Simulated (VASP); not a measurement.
Write the native input for VASP 6.6.1 that does the following.

```
Task                   : single point
Functional             : PBE
Potentials or basis    : VASP PAW PBE potentials, release 64 (Sm, Nb_sv, S)
Cutoff                 : 690 eV
k mesh                 : 4 × 4 × 4
Occupations            : gaussian, width 0.1 eV
Spin                   : collinear spin
Starting moments       : [0.02, 0.33, 0.02, 0.05, 0.02] μB
Dipole correction      : no
Second try             : not_converged
Further INCAR settings : ALGO = All; EDIFF = 1e-06; NBANDS = 36
```

The structure of SmNbS3 lies in POSCAR:

```
SmNbS3
1.0
    4.8664564019      0.0000000000      0.0000000000
    0.0000000000      4.8664564019      0.0000000000
    0.0000000000      0.0000000000      4.9543355471
Sm Nb S
1 1 3
Direct
    0.5000000000      0.5000000000     -0.1725383700
    0.0000000000      0.0000000000      0.5710334425
    0.0000000000      0.5000000000      0.5501558106
    0.0000000000      0.0000000000      0.0628842762
    0.5000000000      0.0000000000      0.5501558106
```

The cell was generated, and may not be a known phase.

These files were run (other wordings do the same):

INCAR

```
SYSTEM = SmNbS3
PREC = Accurate
ENCUT = 690
EDIFF = 1E-6
ISMEAR = 0
SIGMA = 0.1
LREAL = .FALSE.
LASPH = .TRUE.
NELM = 300
ALGO = All
ISIF = 2
LWAVE = .FALSE.
LCHARG = .FALSE.
ISPIN = 2
MAGMOM = 0.02 0.33 0.02 0.05 0.02
LORBIT = 11
LMAXMIX = 6
GGA = PE
NBANDS = 36
GGA_COMPAT = .FALSE.
ISEARCH = 1
KPAR = 4
```

KPOINTS

```
Automatic mesh
0
G
  4 4 4
  0 0 0
```

Potentials or basis: VASP PAW PBE potentials, release 64 (Sm, Nb_sv, S).

Run with:

```sh
$ cat potpaw_PBE.64/Sm/POTCAR potpaw_PBE.64/Nb_sv/POTCAR potpaw_PBE.64/S/POTCAR > POTCAR
$ mpirun -np 4 vasp_std > vasp.out
```

Results of the run:

```
Pressure                                              : 1.2 GPa
Largest force                                         : 0.694 eV/Å
Net moment                                            : 5.92 μB per cell
Site moments                                          : Sm +5.46; Nb +0.14; S -0.03, +0.01 (each value once) μB
Valence electrons inside the program's atomic spheres : Sm 13.63; Nb 10.53; S 3.79, 3.73 (each value once)
```

Caveat: the magnetic or orbital state may not be the lowest.

Wall time 7.6 min on 4 MPI ranks on AMD EPYC 7R43 64-Core Processor (Zen 3) (shared host), peak memory 0.6 GiB a rank.
